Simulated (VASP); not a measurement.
**HfB: relaxation of the atoms with PBE**

HfB:

```
Hf B
1.0
     0.02957    2.31889    2.22284
     2.24571    0.02438    2.22803
     2.35631    2.43468   -0.08622
Hf B
1 1
Direct
  0.50000 0.50000 0.50000
  0.00000 0.00000 0.00000
```

```
Program                : VASP 6.6.1
Task                   : relaxation of the atoms
Functional             : PBE
Potentials or basis    : VASP PAW PBE potentials, release 64 (Hf_pv, B)
Cutoff                 : 450 eV
k mesh                 : 3 × 7 × 1
Occupations            : gaussian, width 0.1 eV
Spin                   : no spin polarisation
Dipole correction      : no
Further INCAR settings : ALGO = Normal; EDIFF = 1e-07; IBRION = 2; EDIFFG = -0.03; NSW = 50
```

```
Pressure after relaxing : 30.2 GPa
Band gap on the k mesh  : zero (an odd number of electrons rules out a gap without spin polarisation)
```

Stress tensor (GPa, compression positive):
```
24.15 23.89  7.08
23.89  7.17  3.15
 7.08  3.15 59.18
```

Final structure:
```yaml
crystal:
  lattice:
    - [0.02957, 2.31889, 2.22284]
    - [2.24571, 0.02438, 2.22803]
    - [2.35631, 2.43468, -0.08622]
  atoms:
    - { symbol: Hf, position: [0.50000, 0.50000, 0.50000] }
    - { symbol: B, position: [0.00000, 0.00000, 0.00000] }
```

Levels at points of the mesh, in eV from the Fermi level:
```tsv
k point	band 5	band 6	band 7	band 8	band 9	band 10
(0.00, 0.00, 0.00)	0.64	1.58	1.74	2.58	3.26	3.47
```

It took 5.2 s on 1 thread of Intel Xeon 8259CL, with other jobs on the host, peak memory 0.14 GiB.

Caveat: the k points lie up to 1.89 Å⁻¹ apart, too coarse for converged energies and pressures of a metal; the relaxation stopped at its first step, so nothing moved; spin-orbit coupling is left out, which moves the levels of the heavy elements.
